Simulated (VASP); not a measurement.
# ScPd (R3m) in VASP: further runs

The runs below take ScPd through electric field gradients, with LDA.

Everything below comes from runs of VASP 6.6.1. Logs are shortened: lines on timing, memory, paths and dates and some standing lists are left out, and cuts for length are marked.

### Step 1. The cell of the first run

The structure is trigonal, space group R3m (No. 160). The conventional cell has a = 4.643 Å, b = 4.643 Å, c = 5.686 Å, α = 90.00°, β = 90.00°, γ = 120.00°. Sc (site symmetry 3m) has 8 Pd at 2.67 to 3.01 Å and 6 Sc at 3.28 Å within 3.5 Å. Pd (site symmetry 3m) has 8 Sc at 2.67 to 3.01 Å and 6 Pd at 3.28 Å within 3.5 Å.

### Step 2. Electric field gradients, LDA (shortest bond scaled by 0.94)

Input file INCAR:

```
SYSTEM = ScPd
PREC = Accurate
ENCUT = 520
EDIFF = 1E-8
ISMEAR = -1
SIGMA = 0.05
LREAL = .FALSE.
LASPH = .TRUE.
NELM = 100
ALGO = Normal
ISIF = 2
LWAVE = .FALSE.
LCHARG = .FALSE.
GGA = CA
LEFG = .TRUE.
NBANDS = 18
```

Input file KPOINTS:

```
Automatic mesh
0
G
  9 9 9
  0 0 0
```

Input file POSCAR:

```
ScPd
1.0
    3.2830000000      0.0000000000      0.0000000000
    0.0000000000      3.2830000000      0.0000000000
    0.0000000000      0.0000000000      3.2830000000
Sc Pd
1 1
Direct
    0.4850000000      0.4850000000      0.4850000000
    0.0150000000      0.0150000000      0.0150000000
```

Potentials or basis: VASP PAW LDA potentials, release 64 (Sc_sv, Pd).

Launch:

```console
> cat potpaw_LDA.64/Sc_sv/POTCAR potpaw_LDA.64/Pd/POTCAR > POTCAR
> mpirun -np 1 vasp_std > vasp.out
```

OUTCAR:

```text
SYSTEM = ScPd
   PREC = Accurate
   ENCUT = 520
   EDIFF = 1E-8
   ISMEAR = -1
   LREAL = .FALSE.
   LASPH = .TRUE.
   NELM = 100
   ISIF = 2
   GGA = CA

 ion  position               nearest neighbor table
   1  0.485  0.485  0.485-   2 2.67   2 2.79   2 2.79   2 2.79   2 2.90   2 2.90   2 2.90   2 3.01

   2  0.015  0.015  0.015-   1 2.67   1 2.79   1 2.79   1 2.79   1 2.90   1 2.90   1 2.90   1 3.01

  LATTYP: Found a simple cubic cell.
 ALAT       =     3.2830000000

  Lattice vectors:

 A1 = (   3.2830000000,   0.0000000000,   0.0000000000)
 A2 = (   0.0000000000,   3.2830000000,   0.0000000000)
 A3 = (   0.0000000000,   0.0000000000,   3.2830000000)

Analysis of symmetry for initial positions (statically):
=====================================================================
 Subroutine PRICEL returns:
 Original cell was already a primitive cell.

 Routine SETGRP: Setting up the symmetry group for a
 simple cubic supercell.

 Subroutine GETGRP returns: Found  6 space group operations
 (whereof  6 operations were pure point group operations)
 out of a pool of 48 trial point group operations.

The static configuration has the point symmetry C_3v.

Analysis of symmetry for dynamics (positions and initial velocities):
=====================================================================
 Subroutine PRICEL returns:
 Original cell was already a primitive cell.

 Routine SETGRP: Setting up the symmetry group for a
 simple cubic supercell.

 Subroutine GETGRP returns: Found  6 space group operations
 (whereof  6 operations were pure point group operations)
 out of a pool of 48 trial point group operations.

The dynamic configuration has the point symmetry C_3v.

 Subroutine INISYM returns: Found  6 space group operations
 (whereof  6 operations are pure point group operations),
 and found     1 'primitive' translations

----------------------------------------------------------------------------------------

                                     Primitive cell

  volume of cell :      35.3845

  direct lattice vectors                    reciprocal lattice vectors
     3.283000000  0.000000000  0.000000000     0.304599452  0.000000000  0.000000000
     0.000000000  3.283000000  0.000000000     0.000000000  0.304599452  0.000000000
     0.000000000  0.000000000  3.283000000     0.000000000  0.000000000  0.304599452

  length of vectors
     3.283000000  3.283000000  3.283000000     0.304599452  0.304599452  0.304599452

  position of ions in fractional coordinates (direct lattice)
     0.485000000  0.485000000  0.485000000
     0.015000000  0.015000000  0.015000000

  ion indices of the primitive-cell ions
   primitive index   ion index
                 1           1
                 2           2

----------------------------------------------------------------------------------------

 KPOINTS: Automatic mesh

Automatic generation of k-mesh.
 Grid dimensions read from file:
 generate k-points for:    9    9    9

 Generating k-lattice:

  Cartesian coordinates                     Fractional coordinates (reciprocal lattice)
     0.033844384  0.000000000  0.000000000     0.111111111  0.000000000  0.000000000
     0.000000000  0.033844384  0.000000000     0.000000000  0.111111111  0.000000000
     0.000000000  0.000000000  0.033844384     0.000000000  0.000000000  0.111111111

  Length of vectors
     0.033844384  0.033844384  0.033844384

  Shift w.r.t. Gamma in fractional coordinates (k-lattice)
     0.000000000  0.000000000  0.000000000

 Subroutine IBZKPT returns following result:
 ===========================================

 Found     85 irreducible k-points:

 Following reciprocal coordinates:
            Coordinates               Weight
  0.000000  0.000000  0.000000      1.000000
  0.111111  0.000000  0.000000      6.000000
  0.222222  0.000000  0.000000      6.000000
  0.333333  0.000000  0.000000      6.000000
  0.444444  0.000000  0.000000      6.000000
  0.111111  0.111111  0.000000      6.000000
[... 16 lines left out ...]
 -0.333333  0.444444  0.000000     12.000000
  0.444444  0.444444  0.000000      6.000000
 [... further k-points ...]
   k-points           NKPTS =     85   k-points in BZ     NKDIM =     85   number of bands    NBANDS=     18
   number of dos      NEDOS =    301   number of ions     NIONS =      2
   total plane-waves  NPLWV =  13824
   dimension x,y,z NGX =    24 NGY =   24 NGZ =   24
   dimension x,y,z NGXF=    48 NGYF=   48 NGZF=   48
   ions per type =               1   1
   NGX,Y,Z   is equivalent  to a cutoff of  12.15, 12.15, 12.15 a.u.
   NGXF,Y,Z  is equivalent  to a cutoff of  24.31, 24.31, 24.31 a.u.
 SYSTEM =  ScPd
   PREC   = accura    normal or accurate (medium, high low for compatibility)
   ISTART =      0    job   : 0-new  1-cont  2-samecut
   ICHARG =      2    charge: 1-file 2-atom 10-const
   ISPIN  =      1    spin polarized calculation?
   LNONCOLLINEAR =      F non collinear calculations
   LSORBIT =      F    spin-orbit coupling
   LASPH  =      T    aspherical Exc in radial PAW
   ENCUT  =  520.0 eV  38.22 Ry    6.18 a.u.   6.10  6.10  6.10*2*pi/ulx,y,z
   NELM   =    100;   NELMIN=  2; NELMDL= -5     # of ELM steps
   EDIFF  = 0.1E-07   stopping-criterion for ELM
   LREAL  =      F    real-space projection
   EDIFFG = 0.1E-06   stopping-criterion for IOM
   NSW    =      0    number of steps for IOM
   IBRION =     -1    ionic relax: 0-MD 1-quasi-New 2-CG
   NFREE  =      0    steps in history (QN), initial steepest desc. (CG)
   ISIF   =      2    stress and relaxation
   ISYM   =      2    0-nonsym 1-usesym 2-fastsym
   POTIM  = 0.5000    time-step for ionic-motion
   TEBEG  =    0.0;   TEEND  =   0.0 temperature during run
   PSTRESS=    0.0 pullay stress
   NELECT =      21.0000    total number of electrons
   NUPDOWN=      -1.0000    fix difference up-down
   EMIN   =  10.00;   EMAX   =-10.00  energy-range for DOS
   EFERMI =   0.00;   METHOD = LEGACY
   ISMEAR =    -1;   SIGMA  =   0.05  broadening in eV -4-tet -1-fermi 0-gaus
   EFERMI_NEDOS =   21; number of points for ismear=-14 and -15
   IALGO  =     38    algorithm
   IMIX   =      4    mixing-type and parameters
     AMIX     =   0.40;   BMIX     =  1.00
     AMIX_MAG =   1.60;   BMIX_MAG =  1.00
  volume/ion in A,a.u.               =      17.69       119.39
  Fermi-wavevector in a.u.,A,eV,Ry     =   1.375763  2.599816 25.752082  1.892725
  Thomas-Fermi vector in A             =   2.501069
   LORBIT       =      0    0 simple, 1 ext, 2 COOP (PROOUT), +10 PAW based schemes
   GGA     = CA    functional components
   LHFCALC =     F    Hartree Fock is set to
   AEXX    =    0.0000 exact exchange contribution
   IVDW    =     0    specifies the selected vdW correction
   LEPSILON=     F    determine dielectric tensor
   LRPA    =     F    only Hartree local field effects (RPA)
 non-spin polarized calculation
  energy-cutoff  :      520.00
  volume of cell :       35.38
 maximum number of plane-waves:       963
   NGX = 13   NGY = 13   NGZ = 13

 number of electron      21.0000001 magnetization

 Free energy of the ion-electron system (eV)
  ---------------------------------------------------
  ext. energy  EPLUGINS =         0.00000000
  ---------------------------------------------------
  free energy    TOTEN  =       -14.99041276 eV

  energy without entropy =      -14.97980988  energy(sigma->0) =      -14.98511132

 E-fermi :   7.1399     XC(G=0): -12.0123

 val. band max:        7.1249718362   @ k =   0.4444   0.3333   0.0000
 cond. band min:       7.1419247133   @ k =  -0.2222   0.4444   0.4444
 fundamental gap:      0.0169528772
 Fermi energy:         7.1398683599

 k-point     1 :       0.0000    0.0000    0.0000
  band No.  band energies     occupation
      1     -42.0246      2.00000
      2     -20.8955      2.00000
      3     -20.8934      2.00000
      4     -20.8934      2.00000
      5       0.4584      2.00000
      6       2.4912      2.00000
[... 10 lines left out ...]
     17      14.9060      0.00000
     18      14.9060      0.00000

 k-point     2 :       0.1111    0.0000    0.0000
  band No.  band energies     occupation
      1     -42.0220      2.00000
      2     -20.9213      2.00000
      3     -20.8932      2.00000
      4     -20.8917      2.00000
      5       0.6713      2.00000
      6       2.5563      2.00000
[... 10 lines left out ...]
     17      15.4560      0.00000
     18      15.4757      0.00000

 k-point     3 :       0.2222    0.0000    0.0000
  band No.  band energies     occupation
      1     -42.0156      2.00000
      2     -20.9893      2.00000
      3     -20.8893      2.00000
      4     -20.8875      2.00000
      5       1.2706      2.00000
      6       2.7332      2.00000
[... 10 lines left out ...]
     17      16.7920      0.00000
     18      16.8592      0.00000

 k-point     4 :       0.3333    0.0000    0.0000
  band No.  band energies     occupation
      1     -42.0083      2.00000
      2     -21.0656      2.00000
      3     -20.8848      2.00000
      4     -20.8827      2.00000
      5       2.0901      2.00000
      6       2.9630      2.00000
[... 10 lines left out ...]
     17      18.5101      0.00000
     18      18.6072      0.00000

 k-point     5 :       0.4444    0.0000    0.0000
  band No.  band energies     occupation
      1     -42.0035      2.00000
      2     -21.1149      2.00000
      3     -20.8818      2.00000
      4     -20.8795      2.00000
      5       2.6884      2.00000
      6       3.1390      2.00000
[... 10 lines left out ...]
     17      20.2288      0.00000
     18      20.3056      0.00000

 k-point     6 :       0.1111    0.1111    0.0000
  band No.  band energies     occupation
      1     -42.0195      2.00000
      2     -20.9227      2.00000
      3     -20.9159      2.00000
      4     -20.8908      2.00000
      5       0.8761      2.00000
      6       2.6405      2.00000
[... 307 lines left out ...]
 k-point    21 :      -0.3333    0.3333    0.0000
  band No.  band energies     occupation
      1     -41.9938      2.00000
      2     -21.0450      2.00000
      3     -21.0370      2.00000
      4     -20.8688      2.00000
      5       2.5192      2.00000
      6       2.8593      2.00000
[... 10 lines left out ...]
     17      14.7978      0.00000
     18      18.0604      0.00000

 k-point    22 :       0.4444    0.3333    0.0000
  band No.  band energies     occupation
      1     -41.9895      2.00000
      2     -21.0865      2.00000
      3     -21.0337      2.00000
      4     -20.8644      2.00000
      5       2.5671      2.00000
      6       2.7250      2.00000
[... 10 lines left out ...]
     17      15.3403      0.00000
     18      16.6244      0.00000

 k-point    23 :      -0.3333    0.4444    0.0000
  band No.  band energies     occupation
      1     -41.9895      2.00000
      2     -21.0863      2.00000
      3     -21.0337      2.00000
      4     -20.8644      2.00000
      5       2.5868      2.00000
      6       2.6973      2.00000
[... 10 lines left out ...]
     17      15.2872      0.00000
     18      16.6706      0.00000

 k-point    24 :       0.4444    0.4444    0.0000
  band No.  band energies     occupation
      1     -41.9853      2.00000
      2     -21.0795      2.00000
      3     -21.0764      2.00000
      4     -20.8597      2.00000
      5       2.4315      2.00000
      6       2.5908      2.00000
[... 10 lines left out ...]
     17      14.8638      0.00000
     18      15.5657      0.00000

 [... further k-points ...]

------------------------ aborting loop because EDIFF is reached ----------------------------------------

  FORCE on cell =-STRESS in cart. coord.  units (eV):
  Direction    XX          YY          ZZ          XY          YZ          ZX
  --------------------------------------------------------------------------------------
  -------------------------------------------------------------------------------------
  Total       -0.9988425     -0.9988425     -0.9988425      0.0830260      0.0830260      0.0830260
  in kB      -45.2267057    -45.2267057    -45.2267057      3.7593442      3.7593442      3.7593442
  external PRESSURE =     -45.2267057 kB  Pullay stress =       0.0000000 kB

 VOLUME and BASIS-vectors are now :
 -----------------------------------------------------------------------------
  energy-cutoff  :      520.00
  volume of cell :       35.38
      direct lattice vectors                 reciprocal lattice vectors
     3.283000000  0.000000000  0.000000000     0.304599452  0.000000000  0.000000000
     0.000000000  3.283000000  0.000000000     0.000000000  0.304599452  0.000000000
     0.000000000  0.000000000  3.283000000     0.000000000  0.000000000  0.304599452

 POSITION                                       TOTAL-FORCE (eV/Angst)
 -----------------------------------------------------------------------------------
      1.59225      1.59225      1.59225         0.275856      0.275856      0.275856
      0.04925      0.04925      0.04925        -0.275856     -0.275856     -0.275856
 -----------------------------------------------------------------------------------
    total drift:                                0.000349      0.000349      0.000348

  FREE ENERGIE OF THE ION-ELECTRON SYSTEM (eV)
  ---------------------------------------------------
  free  energy   TOTEN  =       -14.9904127649 eV

  energy  without entropy=      -14.9798098784  energy(sigma->0) =      -14.98511132

 Electric field gradients (V/A^2)
---------------------------------------------------------------------
 ion       V_xx      V_yy      V_zz      V_xy      V_xz      V_yz
---------------------------------------------------------------------
   1      -0.000    -0.000     0.000    -0.093    -0.093    -0.093
   2       0.000     0.000    -0.000     1.624     1.624     1.624
---------------------------------------------------------------------

 Electric field gradients after diagonalization (V/A^2)
 (convention: |V_zz| > |V_xx| > |V_yy|)
----------------------------------------------------------------------
 ion       V_xx      V_yy      V_zz     asymmetry (V_yy - V_xx)/ V_zz
----------------------------------------------------------------------
   1       0.093     0.093    -0.185       0.000
   2      -1.624    -1.624     3.248       0.000
----------------------------------------------------------------------

           NMR quadrupolar parameters

 Cq : quadrupolar parameter    Cq=e*Q*V_zz/h
 eta: asymmetry parameters     (V_yy - V_xx)/ V_zz
 Q  : nuclear electric quadrupole moment in mb (millibarn)
----------------------------------------------------------------------
 ion       Cq(MHz)       eta       Q (mb)
----------------------------------------------------------------------
   1      -0.000       0.000       1.000
   2       0.008       0.000       1.000
----------------------------------------------------------------------
```

It took 25 s on 1 thread of Intel Xeon Platinum 8259CL at 2.50GHz (Skylake/Cascade Lake), shared host; peak memory 0.17 GiB.

What came out:

```yaml
Free_energy: -14.9904 eV
Pressure: -4.5 GPa
Largest_force: 0.478 eV/Å
Band_gap_on_the_k_mesh: zero (an odd number of electrons rules out a gap without spin polarisation)
Largest_electric_field_gradient_by_atom: Sc -0.2; Pd +3.2 V/Å²
```

Forces on the atoms (eV/Å):
```
Sc   0.276  0.276  0.276
Pd  -0.276 -0.276 -0.276
```

Stress tensor (GPa, compression positive):
```
-4.52  0.38  0.38
 0.38 -4.52  0.38
 0.38  0.38 -4.52
```

Electric field gradients, principal values (V/Å²):
```
atom   least  middle  greatest (by size)
1 Sc   0.093   0.093              -0.185
2 Pd  -1.624  -1.624               3.248
```

Caveat: the cell differs from its parent crystal (shortest bond scaled by 0.94); the cell stands under tension; without QUAD_EFG the Cq values of the log hold for a quadrupole moment of 1 mb, not for the nuclei.

(Continued in part 2 of 3.)
